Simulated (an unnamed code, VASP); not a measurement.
One calculation of In, two programs

```xyz
1
Lattice="-1.6261 1.6261 2.4492 1.6261 -1.6261 2.4492 1.6261 1.6261 -2.4492" Properties=species:S:1:pos:R:3 pbc="T T T"
In    0.0000    0.0000    0.0000
```

Change from the starting cell: zz strain of -1 %, PAW files.

Alike in both runs: task electric field gradients; functional LDA; k mesh 14 × 14 × 14; occupations fermi-dirac, width 0.05 eV; no spin polarisation.

|  | VASP | unnamed code |
| --- | --- | --- |
| version | VASP 6.6.1 | unnamed code |
| potentials or method | VASP PAW LDA potentials, release 64 (In_d) | PAW with the unnamed code's default frozen-core files, scalar-relativistic |
| plane-wave cutoff (eV) | 400 | 420 |
| valence electrons in the cell | 13 | 13 |

|  | VASP | unnamed code | unnamed code less VASP |
| --- | --- | --- | --- |
| pressure (GPa) | -2.3 | -2.3 | +0.02 |
| traceless stress, the component that is largest in VASP (GPa) | 0.38 | 0.38 | -0.004 |
| size of Vzz on the site where it differs most (V/Å²) | 17.7 | 17.6 | -0.10 |

LDA's correlation is that of Perdew and Zunger in VASP and of Perdew and Wang (1992) in the unnamed code.

How long it took:

- unnamed code: 3.7 s of wall time on 1 thread of an Intel Xeon Platinum 8488C (Sapphire Rapids), started by `dft run input.yaml --threads 1 --pin off --max-ram 3072MiB --backend cpu --events-out ev --progress --plain --runs-dir out`.

Each run was timed once on a shared host, so it is rough. A run may also have computed things that aren't shown. The unnamed code was a development build. These times show the scale of the cost.
